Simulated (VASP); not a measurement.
## Ti3Zn: single point with LDA

The system is Ti3Zn.

```xyz
4
Lattice="3.8053 -0.1002 -0.1002 -0.1002 3.8053 -0.1002 -0.1002 -0.1002 3.8053" Properties=species:S:1:pos:R:3 pbc="T T T"
Ti   -0.1002    1.8525    1.8525
Ti    1.8525   -0.1002    1.8525
Ti    1.8525    1.8525   -0.1002
Zn    0.0000    0.0000    0.0000
```

```
Program                : VASP 6.6.1
Task                   : single point
Functional             : LDA
Potentials or basis    : VASP PAW LDA potentials, release 64 (Ti_sv, Zn)
Cutoff                 : 550 eV
k mesh                 : 12 × 12 × 12
Occupations            : gaussian, width 0.15 eV
Spin                   : no spin polarisation
Dipole correction      : no
Second try             : not_converged
Further INCAR settings : ALGO = All; EDIFF = 1e-06; NBANDS = 32
```

```yaml
Pressure: 13.6 GPa
Band_gap_on_the_k_mesh: zero (bands 24 and 25 overlap by 0.41 eV)
```

Stress tensor (GPa, compression positive):
```
13.64  4.26  4.26
 4.26 13.64  4.26
 4.26  4.26 13.64
```

Levels at points of the mesh, in eV from the Fermi level:
| k point | band 21 | band 22 | band 23 | band 24 | band 25 | band 26 | band 27 | band 28 |
| --- | --- | --- | --- | --- | --- | --- | --- | --- |
| (0.00, 0.00, 0.00) | -1.38 | -1.22 | -1.22 | -0.95 | 2.26 | 2.26 | 2.45 | 2.58 |
| (0.50, 0.00, 0.00) | -1.26 | -0.97 | -0.85 | 0.24 | 0.87 | 0.92 | 1.31 | 1.76 |
| (0.50, 0.50, 0.00) | -1.44 | -1.08 | -0.43 | -0.34 | 0.02 | 1.05 | 1.10 | 1.67 |
| (0.50, 0.50, 0.50) | -1.56 | -0.33 | -0.33 | 0.20 | 0.33 | 1.01 | 1.01 | 1.98 |

Wall time 2.5 min on 4 MPI ranks on AMD EPYC 7R43 64-Core Processor (Zen 3), on a shared host, peak memory 0.66 GiB a rank.

Caveat: the cell stands under pressure.
